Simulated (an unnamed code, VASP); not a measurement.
**One calculation of IrO, two programs**

```
Ir O
1.0
     2.73762    0.00000    0.00000
    -1.36881    2.37084    0.00000
     0.00000    0.00000    3.46149
Ir O
1 1
Direct
  0.00000 0.00000 0.00000
  0.66667 0.33333 0.50000
```

Alike in both runs: task relaxation of cell and atoms; functional PBE; k mesh 24 × 24 × 16; occupations gaussian, width 0.1 eV; no spin polarisation.

```csv
,VASP,unnamed code
version,VASP 6.6.1,unnamed code
potentials or method,"VASP PAW PBE potentials, release 64 (Ir, O)","scalar-relativistic, plane waves, PAW"
plane-wave cutoff (eV),600,420
valence electrons in the cell,15,23
```

VASP gave:

```
gap on the k mesh at the Fermi level, each at its own relaxed structure (eV)  : none
relaxed volume (Å³/atom)                                                      : 11.24
relaxed length of the cell vector where the two differ most in proportion (Å) : 2.728
```

Q: What did the unnamed code give for the same quantities?

A: gap on the k mesh at the Fermi level, each at its own relaxed structure (eV): none; relaxed volume (Å³/atom): 11.23; relaxed length of the cell vector where the two differ most in proportion (Å): 2.725.

A gap of «none» marks a metal or a gap that the smearing closes. VASP's potentials hold 15 valence electrons a cell and the unnamed code's 23, so a difference there can come from the potentials and not from the codes.

Spin-orbit coupling is off throughout.

How long it took:

|  | VASP | unnamed code |
| --- | --- | --- |
| wall time | not given | 45 s |
| run on | 1 core | 1 thread |
| processor | Intel Xeon 6975P-C (Granite Rapids) | Intel Xeon 6975P-C (Granite Rapids) |
| launch command | `mpirun -np 1 vasp_std > vasp.out` | `dft run input.yaml --threads 1 --pin off --max-ram 2560MiB --backend cpu --events-out ev --progress --plain --runs-dir out` |

Each run was timed once on a host shared with other jobs, which can slow it. The unnamed code's time covers its whole relaxation, of 5 steps. The unnamed code was a development build. These times show the scale of the cost.
